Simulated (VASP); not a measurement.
# La: single point with PBE

The system is La, a slab with vacuum.

```xyz
3
Lattice="3.7797 0.0000 0.0000 -1.8899 3.2733 0.0000 0.0000 0.0000 19.1031" Properties=species:S:1:pos:R:3 pbc="T T T"
La    0.0000    0.0000    6.5661
La    0.0000    2.1822    9.5516
La    0.0000    0.0000   12.5370
```

```
Program             : VASP 6.6.1
Task                : single point
Functional          : PBE
Potentials or basis : VASP PAW PBE potentials, release 64 (La)
Cutoff              : 400 eV
k mesh              : 12 × 12 × 1
Occupations         : fermi-dirac, width 0.1 eV
Spin                : no spin polarisation
```

```
Largest force          : 0.009 eV/Å
Band gap on the k mesh : zero (an odd number of electrons rules out a gap without spin polarisation)
```

Forces on the atoms (eV/Å):
```
La   0.000  0.000 -0.009
La   0.000  0.000  0.000
La   0.000  0.000  0.009
```

Levels at points of the mesh, in eV from the Fermi level:
```
           k point  band 13  band 14  band 15  band 16  band 17  band 18  band 19  band 20  band 21  band 22
(0.00, 0.00, 0.00)    -2.80    -2.11    -1.71     0.19     0.34     0.91     1.18     1.27     1.29     1.30
(0.50, 0.00, 0.00)    -1.52    -1.49    -1.34    -0.69    -0.24     0.39     1.27     1.28     1.36     1.46
```

Run time: 5.1 min on 1 thread of Intel(R) Xeon(R) Processor (Emerald Rapids), with other jobs on the host, peak memory 0.32 GiB.

Caveat: spin-orbit coupling is left out, which moves the levels of the heavy elements.
